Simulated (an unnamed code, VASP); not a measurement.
**One calculation of BAs, two programs**

```
B As
1.0
     0.04777    2.41239    2.41239
     2.41239    0.04777    2.41239
     2.41239    2.41239    0.04777
B As
1 1
Direct
  0.00000 0.00000 0.00000
  0.75000 0.75000 0.75000
```

Change from the starting cell: equal xy, yz and zx shear strains of +2 %, crystal datasets.

Alike in both runs: task electric field gradients; functional LDA; k mesh 15 × 15 × 15; occupations fermi-dirac, width 0.03 eV; no spin polarisation.

|  | VASP | unnamed code |
| --- | --- | --- |
| version | VASP 6.6.1 | unnamed code |
| potentials or method | VASP PAW LDA potentials, release 64 (B, As), cutoff 420 eV | all-electron PAW with datasets made for the crystal, scalar-relativistic |

|  | VASP | unnamed code | unnamed code less VASP |
| --- | --- | --- | --- |
| rms of the force components (eV/Å) | 0.116 | 0.110 | -0.0065 |
| size of Vzz on the site where it differs most (V/Å²) | 24.4 | 23.6 | -0.81 |

LDA's correlation is that of Perdew and Zunger in VASP and of Perdew and Wang (1992) in the unnamed code. Atom by atom the forces differ by 0.007 eV/Å (rms over components). The unnamed code ran all-electron here, and VASP with PAW potentials.

Time and hardware:

|  | VASP | unnamed code |
| --- | --- | --- |
| wall time | not given | 21 s |
| run on | 1 core | 1 thread |
| processor | Intel Xeon Platinum 8375C (Ice Lake) | Arm Neoverse V2 |
| launch command | `mpirun -np 1 vasp_std > vasp.out` | `dft run input.yaml --threads 1 --pin off --max-ram 3072MiB --backend cpu --events-out ev --progress --plain --runs-dir out` |

Each run was timed once on a host shared with other jobs, which can slow it. A run may also have computed things that aren't shown. The unnamed code was a development build.
